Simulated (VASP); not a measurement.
Ti8AgO16 (a cell with a defect), 25 atoms in the cell. The cell holds a defect, 25 atoms: a = 6.567 Å, b = 6.567 Å, c = 5.927 Å, α = 90.00°, β = 90.00°, γ = 90.00°. 

* Program: VASP 6.6.1
* Task: single point
* Functional: LDA
* Potentials or basis: VASP PAW LDA potentials, release 64 (Ti_sv, O, Ag)
* Cutoff: 520 eV
* k mesh: 1 × 1 × 1, shifted
* Occupations: fermi-dirac, width 0.01 eV
* Spin: no spin polarisation
* Dipole correction: no
* Charge: 1
* Further INCAR settings: ALGO = Normal; EDIFF = 1e-06; NBANDS = 120; NELECT = 202.0

Potentials or basis: VASP PAW LDA potentials, release 64 (Ti_sv, O, Ag).

Run with:

```bash
$ cat potpaw_LDA.64/Ti_sv/POTCAR potpaw_LDA.64/O/POTCAR potpaw_LDA.64/Ag/POTCAR > POTCAR
$ mpirun -np 1 vasp_std > vasp.out
```

Hardware: 1 thread of Intel(R) Xeon(R) Processor (Emerald Rapids) (shared host).

**Question.** How long does it take, and how much memory?

**Answer.** It took 4.8 min on 1 thread of Intel(R) Xeon(R) Processor (Emerald Rapids), with other jobs on the host, peak memory 0.32 GiB. Counts: scf iterations 17, k points 4.
